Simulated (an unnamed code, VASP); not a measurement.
# La4ZrO in VASP and in the unnamed code

File INCAR:

```
PREC = Accurate ; ENCUT = 520
EDIFF = 1E-6 ; ISMEAR = 0
SIGMA = 0.1 ; LREAL = F
LASPH = T ; NELM = 150
ALGO = Normal ; ISIF = 2
LWAVE = F ; LCHARG = T
ISPIN = 2 ; MAGMOM = 0 0 0 0 1 0
LORBIT = 11 ; LMAXMIX = 6
GGA = PE ; LELF = T
LVHAR = T ; NBANDS = 44
```

The input KPOINTS:

```
Automatic mesh
0
Gamma
  4 4 4
```

Contents of POSCAR:

```
La4ZrO
1.0
    0.0000000000      4.4882701461      4.4882701461
    4.4882701461      0.0000000000      4.4882701461
    4.4882701461      4.4882701461      0.0000000000
La Zr O
4 1 1
Direct
    0.8765831094      0.3744722969      0.3744722969
    0.3744722969      0.3744722969      0.8765831094
    0.3744722969      0.8765831094      0.3744722969
    0.3744722969      0.3744722969      0.3744722969
    0.0000000000      0.0000000000      0.0000000000
    0.7500000000      0.7500000000      0.7500000000
```

Input for the unnamed code:

```yaml
crystal:
  lattice:
    - [0.0, 4.4882701461, 4.4882701461]
    - [4.4882701461, 0.0, 4.4882701461]
    - [4.4882701461, 4.4882701461, 0.0]
  atoms:
    - { symbol: La, position: [0.8765831094, 0.3744722969, 0.3744722969] }
    - { symbol: La, position: [0.3744722969, 0.3744722969, 0.8765831094] }
    - { symbol: La, position: [0.3744722969, 0.8765831094, 0.3744722969] }
    - { symbol: La, position: [0.3744722969, 0.3744722969, 0.3744722969] }
    - { symbol: Zr, position: [0.0, 0.0, 0.0], spin: 1.0 }
    - { symbol: O, position: [0.75, 0.75, 0.75] }
basis:
  ecutwfc: 420
kpoints:
  mp_grid: { grid: [4, 4, 4] }
hamiltonian:
  xc: pbe
scf:
  occupations: { method: gaussian, width: 0.1 }
  lower_state_search: "off"
output:
  forces: true
  stress: true
  eigenvalues: true
  populations: true
magnetization:
  spin_polarized: true
```

Change from the starting cell: species swapped into the HfZrFe4 type (F-43m, No. 216).

Alike in both runs: task single point; functional PBE; k mesh 4 × 4 × 4; occupations gaussian, width 0.1 eV; collinear spin.

|  | VASP | unnamed code |
| --- | --- | --- |
| version | VASP 6.6.1 | unnamed code |
| potentials or method | VASP PAW PBE potentials, release 64 (La, Zr_sv, O) | scalar-relativistic, plane waves, PAW |
| plane-wave cutoff (eV) | 520 | 420 |
| valence electrons in the cell | 62 | 62 |

The unnamed code gave:

| Property | Result |
| --- | --- |
| gap on the k mesh at the Fermi level (eV) | none |
| pressure (GPa) | 0.2 |
| rms of the force components (eV/Å) | 0.004 |
| net moment per atom (μB) | 0.15 |
| size of the moment on the site where the two differ most (μB) | 0.51 |

Task: What did VASP give for the same quantities?

Result: gap on the k mesh at the Fermi level (eV): none; pressure (GPa): 0.1; rms of the force components (eV/Å): 0.010; net moment per atom (μB): 0.16; size of the moment on the site where the two differ most (μB): 0.39.

Site moments also hang on the region over which each program counts them. Atom by atom the forces differ by 0.006 eV/Å (rms over components). A gap of «none» marks a metal or a gap that the smearing closes.

Spin-orbit coupling is off throughout.

Cost of the runs:

|  | VASP | unnamed code |
| --- | --- | --- |
| wall time | not given | 66 s |
| run on | 1 core | 1 thread |
| processor | Intel Xeon Platinum 8488C (Sapphire Rapids) | Intel Xeon at 2.5 GHz (Skylake/Cascade Lake) |
| launch command | `mpirun -np 1 vasp_std > vasp.out` | `dft run input.yaml --threads 1 --pin off --max-ram 2560MiB --backend cpu --events-out ev --progress --plain --runs-dir out` |

Each run was timed once on a shared host, so it is rough. A time includes anything else that the run computed. The unnamed code was a development build. These times show the scale of the cost.
